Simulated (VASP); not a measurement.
A run of VASP 6.6.1 is set up as follows.

Contents of POSCAR:

```
Os
1.0
   -1.5559014489      1.5559014489      1.5559014489
    1.5559014489     -1.5559014489      1.5559014489
    1.5559014489      1.5559014489     -1.5559014489
Os
1
Direct
    0.0000000000      0.0000000000      0.0000000000
```

INCAR.step1

```
ALGO     = Normal         # electronic algorithm
EDIFF    = 1E-4           # SCF threshold, eV
ENCUT    = 520            # plane-wave cutoff, eV
GGA      = PE             # functional
ISMEAR   = -1             # smearing method
LASPH    = T              # aspherical terms in the spheres
LCHARG   = F              # write CHGCAR
LREAL    = F              # projectors in reciprocal space
LWAVE    = T              # write WAVECAR
NBANDS   = 10             # bands
NELM     = 60             # most SCF steps
PREC     = Accurate       # precision mode
SIGMA    = 0.1            # smearing width, eV
```

INCAR.step2

```
ALGO     = Normal         # electronic algorithm
EDIFF    = 1E-6           # SCF threshold, eV
ENCUT    = 520            # plane-wave cutoff, eV
ISIF     = 2              # what is computed and relaxed
ISMEAR   = -1             # smearing method
ISTART   = 1            
LASPH    = T              # aspherical terms in the spheres
LCHARG   = F              # write CHGCAR
LMIXTAU  = T            
LREAL    = F              # projectors in reciprocal space
LWAVE    = F              # write WAVECAR
METAGGA  = R2SCAN         # meta-GGA
NBANDS   = 10             # bands
NELM     = 60             # most SCF steps
PREC     = Accurate       # precision mode
SIGMA    = 0.1            # smearing width, eV
```

The input KPOINTS:

```
k-points
0
Gamma
  16 16 16
```

Potentials or basis: VASP PAW PBE potentials, release 64 (Os).

Launch:

```bash
$ cat potpaw_PBE.64/Os/POTCAR > POTCAR
$ cp INCAR.step1 INCAR
$ mpirun -np 1 vasp_std > vasp.out
$ cp INCAR.step2 INCAR
$ mpirun -np 1 vasp_std > vasp.out
```

(1) Estimate the band gap on the k mesh.

(2) Estimate the pressure.

Results:

(1) zero (bands 4 and 5 overlap by 4.26 eV).

(2) -12.7 GPa.

Caveat: the cell stands under tension; the PAW data sets were made with another functional, which shifts forces and pressure a little; spin-orbit coupling is left out, which moves the levels of the heavy elements.

The r2SCAN single point behind this took 60 s of wall time on one MPI rank of virtual AMD Turin. The host was shared with other jobs, which can slow a run.
